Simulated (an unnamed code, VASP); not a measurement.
**NbIn2S3 in VASP and in the unnamed code**

```
Nb In S
1.0
     5.29541    0.00000    0.00000
    -2.64770    4.58596    0.00000
     0.00000    0.00000    5.84198
Nb In S
1 2 3
Direct
  0.00000 0.00000 0.93989
  0.66667 0.33333 0.54223
  0.33333 0.66667 0.54223
  0.00000 0.50000 0.04855
  0.50000 0.00000 0.04855
  0.50000 0.50000 0.04855
```

Change from the starting cell: species swapped into the NaSn2Pd3 type (P6mm, No. 183).

Alike in both runs: functional PBE; k mesh 3 × 3 × 4; occupations gaussian, width 0.1 eV; collinear spin.

The unnamed code relaxed the structure, and its values are those at the end. VASP's run is a single point on that final structure, the one shown.

|  | VASP | unnamed code |
| --- | --- | --- |
| version | VASP 6.6.1 | unnamed code |
| potentials or method | VASP PAW PBE potentials, release 64 (Nb_sv, In_d, S) | scalar-relativistic, plane waves, PAW |
| plane-wave cutoff (eV) | 520 | 420 |
| valence electrons in the cell | 57 | 57 |

```csv
,VASP,unnamed code,unnamed code less VASP
gap on the k mesh at the Fermi level (eV),none,none,-
pressure (GPa),0.0,0.0,+0.09
rms of the force components (eV/Å),0.010,0.009,-0.0013
net moment per atom (μB),0.44,0.44,0.000
size of the moment on the site where the two differ most (μB),1.62,1.52,-0.104
```

Site moments also hang on the region over which each program counts them. A gap of «none» marks a metal or a gap that the smearing closes. The unnamed code's warnings: no starting moments.

The k mesh is coarse, so the values compare programs but aren't converged.

Run times:

- unnamed code: 151 s of wall time on 1 thread of an Arm Neoverse V2, started by `dft run input.yaml --threads 1 --pin off --max-ram 2560MiB --backend cpu --events-out ev --progress --plain --runs-dir out`.

Each time is that of a single run on a shared host, so it is rough. The unnamed code's time covers its whole relaxation, of 16 steps. The unnamed code was a development build.
